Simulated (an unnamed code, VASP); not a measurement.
**SrTiO3 in VASP and in the unnamed code**

```
Sr Ti O
1.0
     3.82709    0.00000    0.00000
     0.00000    3.82709    0.00000
     0.00000    0.00000    3.82709
Sr Ti O
1 1 3
Direct
  0.50000 0.50000 0.50000
  0.00000 0.00000 0.00000
  0.50000 0.00000 0.00000
  0.00000 0.50000 0.00000
  0.00000 0.00000 0.50000
```

Alike in both runs: task single point; functional r2SCAN; k mesh 8 × 8 × 8; occupations gaussian, width 0.02 eV; no spin polarisation.

```csv
,VASP,unnamed code
version,VASP 6.6.1,unnamed code
potentials or method,"VASP PAW PBE potentials, release 64 (Sr_sv, Ti_sv, O)","scalar-relativistic, plane waves, PAW"
plane-wave cutoff (eV),520,500
valence electrons in the cell,40,40
```

VASP gave:

```
gap on the k mesh at the Fermi level (eV) : 2.41
least direct gap on the mesh (eV)         : 2.75
pressure (GPa)                            : 14.5
```

Problem. What did the unnamed code give for the same quantities?

Solution. gap on the k mesh at the Fermi level (eV): 2.40; least direct gap on the mesh (eV): 2.72; pressure (GPa): 13.4.

VASP's potentials were made for PBE, not for r2SCAN.

Run times:

|  | VASP | unnamed code |
| --- | --- | --- |
| wall time | not given | 1.5 s |
| run on | 1 core | 2 threads |
| processor | Intel Xeon 8259CL | AMD EPYC 9R45 (Zen 5) |
| launch command | `mpirun -np 1 vasp_std > vasp.out` | `dft run input.yaml --threads 2 --pin off --max-ram 5120MiB --backend cpu --events-out ev --progress --plain --runs-dir out` |

Each time is that of a single run on a shared host, so it is rough. A run may also have computed things that aren't shown. The unnamed code was a development build.
